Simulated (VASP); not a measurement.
# Ca (Fm-3m) in VASP: a series of runs

Runs on Ca. Level: LDA. Tasks: relaxation of volume and atoms at fixed shape, single point.

All numbers are computed with VASP 6.6.1; they aren't measurements. Logs are shortened: lines on timing, memory, paths and dates and some standing lists are left out, and cuts for length are marked.

**1. The cell of the first run**

The structure is cubic, space group Fm-3m (No. 225). The conventional cell has a = 5.588 Å, b = 5.588 Å, c = 5.588 Å, α = 90.00°, β = 90.00°, γ = 90.00°. Ca (site symmetry m-3m) has 12 Ca at 3.95 Å within 5.2 Å.

**2. Relaxation of volume and atoms at fixed shape, LDA**

INCAR reads:

```
SYSTEM = Ca
PREC = Accurate ; ENCUT = 500
EDIFF = 1E-7 ; ISMEAR = 0
SIGMA = 0.02 ; LREAL = .FALSE.
LASPH = .TRUE. ; NELM = 120
ALGO = Normal ; ISIF = 8
LWAVE = .FALSE. ; LCHARG = .FALSE.
IBRION = 2 ; NSW = 60
EDIFFG = -0.02 ; GGA_COMPAT = .FALSE.
NELMIN = 4
```

KPOINTS reads:

```
Automatic mesh
0
G
  6 6 6
  0 0 0
```

POSCAR reads:

```
Ca
1.0
    0.0000000000      2.7942000000      2.7942000000
    2.7942000000      0.0000000000      2.7942000000
    2.7942000000      2.7942000000      0.0000000000
Ca
1
Direct
    0.0000000000      0.0000000000      0.0000000000
```

Potentials or basis: VASP PAW LDA potentials, release 64 (Ca_sv).

Started as:

```sh
cat potpaw_LDA.64/Ca_sv/POTCAR > POTCAR
mpirun -np 1 vasp_std > vasp.out
```

OUTCAR:

```text
SYSTEM = Ca
   PREC = Accurate
   ENCUT = 500
   EDIFF = 1E-7
   ISMEAR = 0
   LREAL = .FALSE.
   LASPH = .TRUE.
   NELM = 120
   ISIF = 8
   IBRION = 2
   NSW = 60
   EDIFFG = -0.02
   NELMIN = 4

 ion  position               nearest neighbor table
   1  0.000  0.000  0.000-

  LATTYP: Found a face centered cubic cell.
 ALAT       =     5.5884000000

  Lattice vectors:

 A1 = (   0.0000000000,   2.7942000000,   2.7942000000)
 A2 = (   2.7942000000,   0.0000000000,   2.7942000000)
 A3 = (   2.7942000000,   2.7942000000,   0.0000000000)

Analysis of symmetry for initial positions (statically):
=====================================================================
 Subroutine PRICEL returns:
 Original cell was already a primitive cell.

 Routine SETGRP: Setting up the symmetry group for a
 face centered cubic supercell.

 Subroutine GETGRP returns: Found 48 space group operations
 (whereof 48 operations were pure point group operations)
 out of a pool of 48 trial point group operations.

The static configuration has the point symmetry O_h .

Analysis of symmetry for dynamics (positions and initial velocities):
=====================================================================
 Subroutine PRICEL returns:
 Original cell was already a primitive cell.

 Routine SETGRP: Setting up the symmetry group for a
 face centered cubic supercell.

 Subroutine GETGRP returns: Found 48 space group operations
 (whereof 48 operations were pure point group operations)
 out of a pool of 48 trial point group operations.

The dynamic configuration has the point symmetry O_h .

 Subroutine INISYM returns: Found 48 space group operations
 (whereof 48 operations are pure point group operations),
 and found     1 'primitive' translations

----------------------------------------------------------------------------------------

                                     Primitive cell

  volume of cell :      43.6317

  direct lattice vectors                    reciprocal lattice vectors
     0.000000000  2.794200000  2.794200000    -0.178942094  0.178942094  0.178942094
     2.794200000  0.000000000  2.794200000     0.178942094 -0.178942094  0.178942094
     2.794200000  2.794200000  0.000000000     0.178942094  0.178942094 -0.178942094

  length of vectors
     3.951595536  3.951595536  3.951595536     0.309936799  0.309936799  0.309936799

  position of ions in fractional coordinates (direct lattice)
     0.000000000  0.000000000  0.000000000

  ion indices of the primitive-cell ions
   primitive index   ion index
                 1           1

----------------------------------------------------------------------------------------

 KPOINTS: Automatic mesh

Automatic generation of k-mesh.
 Grid dimensions read from file:
 generate k-points for:    6    6    6

 Generating k-lattice:

  Cartesian coordinates                     Fractional coordinates (reciprocal lattice)
    -0.029823682  0.029823682  0.029823682     0.166666667  0.000000000  0.000000000
     0.029823682 -0.029823682  0.029823682     0.000000000  0.166666667  0.000000000
     0.029823682  0.029823682 -0.029823682     0.000000000  0.000000000  0.166666667

  Length of vectors
     0.051656133  0.051656133  0.051656133

  Shift w.r.t. Gamma in fractional coordinates (k-lattice)
     0.000000000  0.000000000  0.000000000

 Subroutine IBZKPT returns following result:
 ===========================================

 Found     16 irreducible k-points:

 Following reciprocal coordinates:
            Coordinates               Weight
  0.000000  0.000000  0.000000      1.000000
  0.166667  0.000000  0.000000      8.000000
  0.333333  0.000000  0.000000      8.000000
  0.500000  0.000000  0.000000      4.000000
  0.166667  0.166667  0.000000      6.000000
  0.333333  0.166667  0.000000     24.000000
[... 8 lines left out ...]
 -0.333333  0.333333  0.166667     24.000000
 -0.333333  0.500000  0.166667     12.000000
   k-points           NKPTS =     16   k-points in BZ     NKDIM =     16   number of bands    NBANDS=      9
   number of dos      NEDOS =    301   number of ions     NIONS =      1
   total plane-waves  NPLWV =  27000
   dimension x,y,z NGX =    30 NGY =   30 NGZ =   30
   dimension x,y,z NGXF=    60 NGYF=   60 NGZF=   60
   ions per type =               1
   NGX,Y,Z   is equivalent  to a cutoff of  12.62, 12.62, 12.62 a.u.
   NGXF,Y,Z  is equivalent  to a cutoff of  25.24, 25.24, 25.24 a.u.
 SYSTEM =  Ca
   PREC   = accura    normal or accurate (medium, high low for compatibility)
   ISTART =      0    job   : 0-new  1-cont  2-samecut
   ICHARG =      2    charge: 1-file 2-atom 10-const
   ISPIN  =      1    spin polarized calculation?
   LNONCOLLINEAR =      F non collinear calculations
   LSORBIT =      F    spin-orbit coupling
   LASPH  =      T    aspherical Exc in radial PAW
   ENCUT  =  500.0 eV  36.75 Ry    6.06 a.u.   7.20  7.20  7.20*2*pi/ulx,y,z
   NELM   =    120;   NELMIN=  4; NELMDL= -5     # of ELM steps
   EDIFF  = 0.1E-06   stopping-criterion for ELM
   LREAL  =      F    real-space projection
   EDIFFG = -.2E-01   stopping-criterion for IOM
   NSW    =     60    number of steps for IOM
   IBRION =      2    ionic relax: 0-MD 1-quasi-New 2-CG
   NFREE  =      1    steps in history (QN), initial steepest desc. (CG)
   ISIF   =      8    stress and relaxation
   ISYM   =      2    0-nonsym 1-usesym 2-fastsym
   POTIM  = 0.5000    time-step for ionic-motion
   TEBEG  =    0.0;   TEEND  =   0.0 temperature during run
   PSTRESS=    0.0 pullay stress
   NELECT =      10.0000    total number of electrons
   NUPDOWN=      -1.0000    fix difference up-down
   EMIN   =  10.00;   EMAX   =-10.00  energy-range for DOS
   EFERMI =   0.00;   METHOD = LEGACY
   ISMEAR =     0;   SIGMA  =   0.02  broadening in eV -4-tet -1-fermi 0-gaus
   EFERMI_NEDOS =   21; number of points for ismear=-14 and -15
   IALGO  =     38    algorithm
   IMIX   =      4    mixing-type and parameters
     AMIX     =   0.40;   BMIX     =  1.00
     AMIX_MAG =   1.60;   BMIX_MAG =  1.00
  volume/ion in A,a.u.               =      43.63       294.44
  Fermi-wavevector in a.u.,A,eV,Ry     =   1.001861  1.893242 13.656506  1.003725
  Thomas-Fermi vector in A             =   2.134310
   LORBIT       =      0    0 simple, 1 ext, 2 COOP (PROOUT), +10 PAW based schemes
   GGA     = CA    functional components
   LHFCALC =     F    Hartree Fock is set to
   AEXX    =    0.0000 exact exchange contribution
   IVDW    =     0    specifies the selected vdW correction
   LEPSILON=     F    determine dielectric tensor
   LRPA    =     F    only Hartree local field effects (RPA)
 conjugate gradient relaxation of ions
 non-spin polarized calculation
 Gauss-broadening in eV      SIGMA  =   0.02
  energy-cutoff  :      500.00
  volume of cell :       43.63
 maximum number of plane-waves:      1125
 NGX is ok and might be reduce to    30

--------------------------------------- Ionic step        1  -------------------------------------------

 number of electron      10.0000000 magnetization

 number of electron       9.9999997 magnetization

 Free energy of the ion-electron system (eV)
  ---------------------------------------------------
  ext. energy  EPLUGINS =         0.00000000
  ---------------------------------------------------
  free energy    TOTEN  =        -2.13429938 eV

  energy without entropy =       -2.13299551  energy(sigma->0) =       -2.13364745

------------------------ aborting loop because EDIFF is reached ----------------------------------------

  FORCE on cell =-STRESS in cart. coord.  units (eV):
  Direction    XX          YY          ZZ          XY          YZ          ZX
  --------------------------------------------------------------------------------------
  -------------------------------------------------------------------------------------
  Total       -0.6338453     -0.6338453     -0.6338453      0.0000000      0.0000000      0.0000000
  in kB      -23.2750918    -23.2750918    -23.2750918      0.0000000      0.0000000      0.0000000
  external PRESSURE =     -23.2750918 kB  Pullay stress =       0.0000000 kB

 VOLUME and BASIS-vectors are now :
 -----------------------------------------------------------------------------
  energy-cutoff  :      500.00
  volume of cell :       43.63
      direct lattice vectors                 reciprocal lattice vectors
     0.000000000  2.794200000  2.794200000    -0.178942094  0.178942094  0.178942094
     2.794200000  0.000000000  2.794200000     0.178942094 -0.178942094  0.178942094
     2.794200000  2.794200000  0.000000000     0.178942094  0.178942094 -0.178942094
[... 71 lines left out ...]
 POSITION                                       TOTAL-FORCE (eV/Angst)
 -----------------------------------------------------------------------------------
      0.00000      0.00000      0.00000         0.000000      0.000000      0.000000
 -----------------------------------------------------------------------------------
    total drift:                               -0.000000     -0.000000      0.000000

  FREE ENERGIE OF THE ION-ELECTRON SYSTEM (eV)
  ---------------------------------------------------
  free  energy   TOTEN  =        -2.1811941868 eV

  energy  without entropy=       -2.1803981888  energy(sigma->0) =       -2.18079619

--------------------------------------- Ionic step        4  -------------------------------------------

 number of electron       9.9999999 magnetization

 Free energy of the ion-electron system (eV)
  ---------------------------------------------------
  ext. energy  EPLUGINS =         0.00000000
  ---------------------------------------------------
  free energy    TOTEN  =        -2.18124897 eV

  energy without entropy =       -2.18044278  energy(sigma->0) =       -2.18084588

 E-fermi :   2.2599     XC(G=0):  -8.3245

 val. band max:        2.2459426811   @ k =  -0.3333   0.3333   0.1667
 cond. band min:       2.3243264715   @ k =  -0.3333   0.3333   0.1667
 fundamental gap:      0.0783837904
 Fermi energy:         2.2599234431

 k-point     1 :       0.0000    0.0000    0.0000
  band No.  band energies     occupation
      1     -39.1008      2.00000
      2     -20.2902      2.00000
      3     -20.2902      2.00000
      4     -20.2902      2.00000
      5      -1.9777      2.00000
      6       4.5746      0.00000
      7       4.5746      0.00000
      8       4.5746      0.00000
      9       5.7876      0.00000

 k-point     2 :       0.1667    0.0000    0.0000
  band No.  band energies     occupation
      1     -39.0948      2.00000
      2     -20.3447      2.00000
      3     -20.2975      2.00000
      4     -20.2975      2.00000
      5      -1.4644      2.00000
      6       4.0852      0.00000
      7       4.7265      0.00000
      8       4.7265      0.00000
      9       5.6857      0.00000
[... 188 lines left out ...]
 POSITION                                       TOTAL-FORCE (eV/Angst)
 -----------------------------------------------------------------------------------
      2.66479      2.66479      0.00000         0.000000      0.000000     -0.000000
 -----------------------------------------------------------------------------------
    total drift:                                0.000000      0.000000      0.000000

  FREE ENERGIE OF THE ION-ELECTRON SYSTEM (eV)
  ---------------------------------------------------
  free  energy   TOTEN  =        -2.1812489735 eV

  energy  without entropy=       -2.1804427831  energy(sigma->0) =       -2.18084588

 reached required accuracy - stopping structural energy minimisation
```

It took 19 s on 1 thread of Intel Xeon 8481C, shared host; peak memory 0.15 GiB.

What came out:

```
Free energy                           : -2.1812 eV
Relaxed volume                        : 37.85 Å³/atom
Relaxed cell                          : a = 3.769 Å, b = 3.769 Å, c = 3.769 Å, α = 60.00°, β = 60.00°, γ = 60.00°
Space group after relaxing (to 0.1 Å) : Fm-3m (No. 225)
Energy gained by relaxing             : 46.9 meV/atom
Ionic steps                           : 4
Pressure after relaxing               : 0.0 GPa
Band gap on the k mesh                : zero (bands 5 and 6 overlap by 0.01 eV)
```

Step by step:
```csv
step,energy change (eV),largest force (eV/Å),pressure (GPa),volume (Å³)
1,0.0000,0.0000,-2.33,43.63
2,-0.0411,0.0000,-0.95,39.75
3,-0.0469,0.0000,-0.10,38.03
4,-0.0469,0.0000,0.00,37.85
```

Final structure:
```
Ca
1.0
     0.00000    2.66479    2.66479
     2.66479    0.00000    2.66479
     2.66479    2.66479    0.00000
Ca
1
Direct
  0.00000 0.00000 0.00000
```

LDA usually gives volumes a few per cent too small. Zero-point motion and thermal expansion aren't in these numbers.

**3. Single point, LDA**

This run uses another cell than the first one, of 37.82 Å³/atom.

INCAR reads:

```
SYSTEM = Ca
PREC     = Accurate       ! precision mode
ENCUT    = 500            ! plane-wave cutoff, eV
EDIFF    = 1E-6           ! SCF threshold, eV
ISMEAR   = 0              ! smearing method
SIGMA    = 0.02           ! smearing width, eV
LREAL    = .False.        ! projectors in reciprocal space
LASPH    = .True.         ! aspherical terms in the spheres
NELM     = 120            ! most SCF steps
ALGO     = Normal         ! electronic algorithm
ISIF     = 2              ! what is computed and relaxed
LWAVE    = .False.        ! write WAVECAR
LCHARG   = .False.        ! write CHGCAR
NBANDS   = 11             ! bands
GGA_COMPAT= .False.
```

KPOINTS reads:

```
regular mesh
0
Gamma
  6 6 6
  0 0 0
```

POSCAR reads:

```
Ca
1.0
    0.0000000000      2.6641617606      2.6641617606
    2.6641617606      0.0000000000      2.6641617606
    2.6641617606      2.6641617606      0.0000000000
Ca
1
Direct
    0.0000000000      0.0000000000      0.0000000000
```

Potentials or basis: VASP PAW LDA potentials, release 64 (Ca_sv).

Started as:

```sh
cat potpaw_LDA.64/Ca_sv/POTCAR > POTCAR
mpirun -np 1 vasp_std > vasp.out
```

Wall time 3.4 s (1 thread of Intel Xeon 8481C, shared host); peak memory 0.14 GiB.

The run converged. Its results:

- Free energy: -2.1802 eV
- Pressure: 0.0 GPa
- Band gap on the k mesh: zero (bands 5 and 6 overlap by 0.01 eV)

Levels at points of the mesh, in eV from the Fermi level:
```
           k point  band 1  band 2  band 3  band 4  band 5  band 6  band 7  band 8  band 9  band 10
(0.00, 0.00, 0.00)  -41.36  -22.55  -22.55  -22.55   -4.24    2.32    2.32    2.32    3.53     3.53
(0.50, 0.00, 0.00)  -41.33  -22.76  -22.58  -22.58   -1.12   -0.03    2.19    2.19    4.31     4.31
(0.50, 0.50, 0.00)  -41.33  -22.75  -22.63  -22.63   -0.64    0.39    1.20    4.31    4.52     4.52
```

The gap in the log of VASP goes by the Fermi energy; the results here count the filled bands.